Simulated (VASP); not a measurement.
Set up this calculation in VASP 6.6.1, as the native input.

```yaml
Task: single point
Functional: PBE
Potentials_or_basis: VASP PAW PBE potentials, release 64 (Tl_d, O, F)
Cutoff: 520 eV
k_mesh: 1 × 1 × 1
Occupations: gaussian, width 0.01 eV
Spin: no spin polarisation
Dipole_correction: no
Further_INCAR_settings: ALGO = Normal; EDIFF = 1e-06; NBANDS = 35
```

The structure of Tl2O2F2 lies in POSCAR:

```
TlOF
1.0
   11.8900000000      0.0000000000      0.0000000000
    0.0000000000      9.0000000000      0.0000000000
    0.0000000000      0.0000000000     15.9500000000
Tl O F
2 2 2
Direct
    0.5157367500      0.5000000000      0.5968087800
    0.4840235500      0.5000000000      0.4030476500
    0.6212918400      0.5000000000      0.4971260200
    0.3784693000      0.5000000000      0.5027310300
    0.4723086600      0.5000000000      0.7177247600
    0.5274524800      0.5000000000      0.2821316600
```

The input as run:

INCAR

```
SYSTEM = TlOF
PREC     = Accurate       ! precision mode
ENCUT    = 520            ! plane-wave cutoff, eV
EDIFF    = 1E-6           ! SCF threshold, eV
ISMEAR   = 0              ! smearing method
SIGMA    = 0.01           ! smearing width, eV
LREAL    = .False.        ! projectors in reciprocal space
LASPH    = .True.         ! aspherical terms in the spheres
NELM     = 100            ! most SCF steps
ALGO     = Normal         ! electronic algorithm
ISIF     = 2              ! what is computed and relaxed
LWAVE    = .False.        ! write WAVECAR
LCHARG   = .False.        ! write CHGCAR
GGA      = PE             ! functional
NBANDS   = 35             ! bands
```

KPOINTS

```
Automatic mesh
0
Gamma
  1 1 1
  0 0 0
```

Potentials or basis: VASP PAW PBE potentials, release 64 (Tl_d, O, F).

The run is started by

```console
$ cat potpaw_PBE.64/Tl_d/POTCAR potpaw_PBE.64/O/POTCAR potpaw_PBE.64/F/POTCAR > POTCAR
$ mpirun -np 1 vasp_gam > vasp.out
```

It gave:

```yaml
Largest_force: 0.268 eV/Å
Gap_between_the_frontier_levels: 1.99 eV
```

Caveat: spin-orbit coupling is left out, which moves the levels of the heavy elements.

It took 3.1 min on 1 thread of Intel(R) Xeon(R) Platinum 8375C CPU @ 2.90GHz (Ice Lake), on a shared host, peak memory 1.2 GiB.
